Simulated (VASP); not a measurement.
A run of VASP 6.6.1 is set up as follows.

POSCAR

```
HfO2
1.0
    3.5766926651      0.0000000000      0.0000000000
    0.0000000000      3.5766926651      0.0000000000
    0.0000000000      0.0000000000      5.3062688950
Hf O
2 4
Direct
    0.5000000000      0.5000000000      0.5000000000
    0.0000000000      0.0000000000      0.0000000000
    0.0000000000      0.5000000000      0.6902503900
    0.5000000000      0.0000000000      0.8097496100
    0.5000000000      0.0000000000      0.3097496100
    0.0000000000      0.5000000000      0.1902503900
```

INCAR.step1

```
PREC     = Accurate       # precision mode
ENCUT    = 520            # plane-wave cutoff, eV
ISMEAR   = 0              # smearing method
SIGMA    = 0.01           # smearing width, eV
LREAL    = False          # projectors in reciprocal space
LASPH    = True           # aspherical terms in the spheres
NELM     = 60             # most SCF steps
NBANDS   = 31             # bands
GGA      = PE             # functional
ALGO     = Normal         # electronic algorithm
EDIFF    = 1E-4           # SCF threshold, eV
LWAVE    = True           # write WAVECAR
LCHARG   = False          # write CHGCAR
```

File INCAR.step2:

```
PREC     = Accurate       # precision mode
ENCUT    = 520            # plane-wave cutoff, eV
EDIFF    = 1E-6           # SCF threshold, eV
ISMEAR   = 0              # smearing method
SIGMA    = 0.01           # smearing width, eV
LREAL    = False          # projectors in reciprocal space
LASPH    = True           # aspherical terms in the spheres
NELM     = 60             # most SCF steps
ALGO     = Normal         # electronic algorithm
ISIF     = 2              # what is computed and relaxed
LWAVE    = False          # write WAVECAR
LCHARG   = True           # write CHGCAR
METAGGA  = R2SCAN         # meta-GGA
LMIXTAU  = True         
LELF     = True           # ELF
LVHAR    = True         
NBANDS   = 31             # bands
ISTART   = 1
```

File KPOINTS:

```
Automatic mesh
0
Gamma
  8 8 6
```

Potentials or basis: VASP PAW PBE potentials, release 64 (Hf_pv, O).

Command:

```bash
$ cat potpaw_PBE.64/Hf_pv/POTCAR potpaw_PBE.64/O/POTCAR > POTCAR
$ cp INCAR.step1 INCAR
$ mpirun -np 1 vasp_std > vasp.out
$ cp INCAR.step2 INCAR
$ mpirun -np 1 vasp_std > vasp.out
```

Problem. Estimate the band gap on the k mesh.

Solution. 5.26 eV (least direct gap 5.32 eV).

Problem. What does it give for the pressure?

Solution. -6.1 GPa.

Problem. Predict the largest force.

Solution. 0.076 eV/Å.

Forces in eV/Å, atoms in the order of the input:
```
Hf   0.000  0.000  0.000
Hf   0.000  0.000  0.000
O    0.000  0.000 -0.076
O    0.000  0.000  0.076
O    0.000  0.000  0.076
O    0.000  0.000 -0.076
```

Caveat: the cell differs from its parent crystal (uniaxial z strain +2.0%); the cell stands under tension; the PAW data sets were made with another functional, which shifts forces and pressure a little; spin-orbit coupling is left out, which moves the levels of the heavy elements. A k mesh can miss the band edges.

Timing: the r2SCAN single point behind this (6 atoms in its input) took 3 min of wall time on one MPI rank of Intel Xeon 6975P-C (Granite Rapids). The host was shared with other jobs, which can slow a run.
